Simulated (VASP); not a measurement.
Input of a VASP 6.6.1 run:

Contents of POSCAR:

```
Sn
1.0
   -2.9428117251      2.9428117251      1.5920463875
    2.9428117251     -2.9428117251      1.5920463875
    2.9428117251      2.9428117251     -1.5920463875
Sn
2
Direct
    0.0000000000      0.0000000000      0.0000000000
    0.7500000000      0.2500000000      0.5000000000
```

INCAR.step1

```
SYSTEM = Sn
  PREC = Accurate
  ENCUT = 520
  ISMEAR = 0
  SIGMA = 0.1
  LREAL = .False.
  LASPH = .True.
  NELM = 80
  NBANDS = 21
  GGA = PE
  ALGO = Normal
  EDIFF = 1E-4
  LWAVE = .True.
  LCHARG = .False.
```

File INCAR.step2:

```
SYSTEM = Sn
  PREC = Accurate
  ENCUT = 520
  EDIFF = 1E-6
  ISMEAR = 0
  SIGMA = 0.1
  LREAL = .False.
  LASPH = .True.
  NELM = 80
  ALGO = Normal
  ISIF = 2
  LWAVE = .False.
  LCHARG = .True.
  METAGGA = R2SCAN
  LMIXTAU = .True.
  LELF = .True.
  LVHAR = .True.
  NBANDS = 21
  ISTART = 1
```

KPOINTS

```
regular mesh
0
Gamma
  16 16 16
  0 0 0
```

Potentials or basis: VASP PAW PBE potentials, release 64 (Sn_d).

Launch:

```console
$ cat potpaw_PBE.64/Sn_d/POTCAR > POTCAR
$ cp INCAR.step1 INCAR
$ mpirun -np 1 vasp_std > vasp.out
$ cp INCAR.step2 INCAR
$ mpirun -np 1 vasp_std > vasp.out
```

(1) What does it give for the band gap on the k mesh?

(2) What does it give for the pressure?

Results:

(1) zero (bands 14 and 15 overlap by 4.40 eV).

(2) 0.0 GPa.

Caveat: the PAW data sets were made with another functional, which shifts forces and pressure a little; spin-orbit coupling is left out, which moves the levels of the heavy elements.

Timing: the r2SCAN single point behind this (2 atoms in its input) took 24 min of wall time on one MPI rank of Intel Xeon 8259CL. The host was shared, so the time is rough.
